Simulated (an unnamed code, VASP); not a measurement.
# Two plane-wave programs on HC12

INCAR

```
SYSTEM = HC12
ALGO = Normal
DIPOL = 0.5 0.5 0.287
EDIFF = 1E-7
ENCUT = 520
GGA = PE
IDIPOL = 3
ISIF = 2
ISMEAR = 0
LASPH = .TRUE.
LCHARG = .FALSE.
LDIPOL = .TRUE.
LREAL = Auto
LWAVE = .FALSE.
NBANDS = 68
NELM = 60
PREC = Accurate
SIGMA = 0.05
```

KPOINTS

```
k-points
0
G
  5 5 1
  0 0 0
```

The input POSCAR:

```
HC12
1.0
    5.0509324483      0.0000000000      0.0000000000
    0.0000000000      5.0509324483      0.0000000000
    0.0000000000      0.0000000000     22.3754933530
C H
24 2
Direct
    0.0000000000      0.2500000000      0.1787670080
    0.0000000000      0.7500000000      0.1787670080
    0.5000000000      0.2500000000      0.1787670080
    0.5000000000      0.7500000000      0.1787670080
    0.0000000000      0.0000000000      0.2186716990
    0.0000000000      0.5000000000      0.2186716990
    0.5000000000      0.0000000000      0.2186716990
    0.5000000000      0.5000000000      0.2186716990
    0.2500000000      0.0000000000      0.2585763899
    0.2500000000      0.5000000000      0.2585763899
    0.7500000000      0.0000000000      0.2585763899
    0.7500000000      0.5000000000      0.2585763899
    0.2500000000      0.2500000000      0.2976014419
    0.2500000000      0.7500000000      0.2976014419
    0.7500000000      0.2500000000      0.2976014419
    0.7500000000      0.7500000000      0.2976014419
    0.0000000000      0.2500000000      0.3394883053
    0.0000000000      0.7500000000      0.3394883053
    0.5000000000      0.2500000000      0.3394883053
    0.5000000000      0.7500000000      0.3394883053
    0.0000000000      0.0000000000      0.3743154719
    0.0000000000      0.5000000000      0.3743154719
    0.5000000000      0.0000000000      0.3743154719
    0.5000000000      0.5000000000      0.3743154719
    0.7376721994      0.3750000000      0.3944267603
    1.2623278006      0.3750000000      0.3944267603
```

Input for the unnamed code:

```yaml
crystal:
  lattice:
    - [5.0509324483, 0.0, 0.0]
    - [0.0, 5.0509324483, 0.0]
    - [0.0, 0.0, 22.375493353]
  atoms:
    - { symbol: C, position: [0.0, 0.25, 0.178767008] }
    - { symbol: C, position: [0.0, 0.75, 0.178767008] }
    - { symbol: C, position: [0.5, 0.25, 0.178767008] }
    - { symbol: C, position: [0.5, 0.75, 0.178767008] }
    - { symbol: C, position: [0.0, 0.0, 0.218671699] }
    - { symbol: C, position: [0.0, 0.5, 0.218671699] }
    - { symbol: C, position: [0.5, 0.0, 0.218671699] }
    - { symbol: C, position: [0.5, 0.5, 0.218671699] }
    - { symbol: C, position: [0.25, 0.0, 0.2585763899] }
    - { symbol: C, position: [0.25, 0.5, 0.2585763899] }
    - { symbol: C, position: [0.75, 0.0, 0.2585763899] }
    - { symbol: C, position: [0.75, 0.5, 0.2585763899] }
    - { symbol: C, position: [0.25, 0.25, 0.2976014419] }
    - { symbol: C, position: [0.25, 0.75, 0.2976014419] }
    - { symbol: C, position: [0.75, 0.25, 0.2976014419] }
    - { symbol: C, position: [0.75, 0.75, 0.2976014419] }
    - { symbol: C, position: [0.0, 0.25, 0.3394883053] }
    - { symbol: C, position: [0.0, 0.75, 0.3394883053] }
    - { symbol: C, position: [0.5, 0.25, 0.3394883053] }
    - { symbol: C, position: [0.5, 0.75, 0.3394883053] }
    - { symbol: C, position: [0.0, 0.0, 0.3743154719] }
    - { symbol: C, position: [0.0, 0.5, 0.3743154719] }
    - { symbol: C, position: [0.5, 0.0, 0.3743154719] }
    - { symbol: C, position: [0.5, 0.5, 0.3743154719] }
    - { symbol: H, position: [0.7376721994, 0.375, 0.3944267603] }
    - { symbol: H, position: [1.2623278006, 0.375, 0.3944267603] }
basis:
  ecutwfc: 420
kpoints:
  mp_grid: { grid: [5, 5, 1] }
hamiltonian:
  xc: pbe
  pseudopotentials: { kind: paw, paw: { folder: soft_1 } }
scf:
  occupations: { method: gaussian, width: 0.05 }
output:
  forces: true
  eigenvalues: true
efield:
  axis: 3
  dipole_correction: true
  ramp_width: 0.04
```

Alike in both runs: task single point; functional PBE; k mesh 5 × 5 × 1; occupations gaussian, width 0.05 eV; no spin polarisation.

```csv
,VASP,unnamed code
version,VASP 6.6.1,unnamed code
potentials or method,"VASP PAW PBE potentials, release 64 (C, H)","scalar-relativistic, plane waves, PAW"
plane-wave cutoff (eV),520,420
valence electrons in the cell,98,98
```

```csv
,VASP,unnamed code,unnamed code less VASP
gap on the k mesh at the Fermi level (eV),none,none,-
rms of the force components (eV/Å),1.125,1.127,+0.0017
```

Atom by atom the forces differ by 0.012 eV/Å (rms over components). A gap of «none» marks a metal or a gap that the smearing closes.

How long it took:

|  | unnamed code | VASP |
| --- | --- | --- |
| wall time | 46 s | not given |
| run on | 2 threads | 1 core |
| processor | Arm Neoverse N1 | AMD EPYC 7R13 (Zen 3) |
| launch command | `dft run input.yaml --threads 2 --pin off --max-ram 6144MiB --backend cpu --events-out ev --progress --plain --runs-dir out` | `mpirun -np 1 vasp_std > vasp.out` |

Each run was timed once on a shared host, so it is rough. A time includes anything else that the run computed. The unnamed code was a development build.
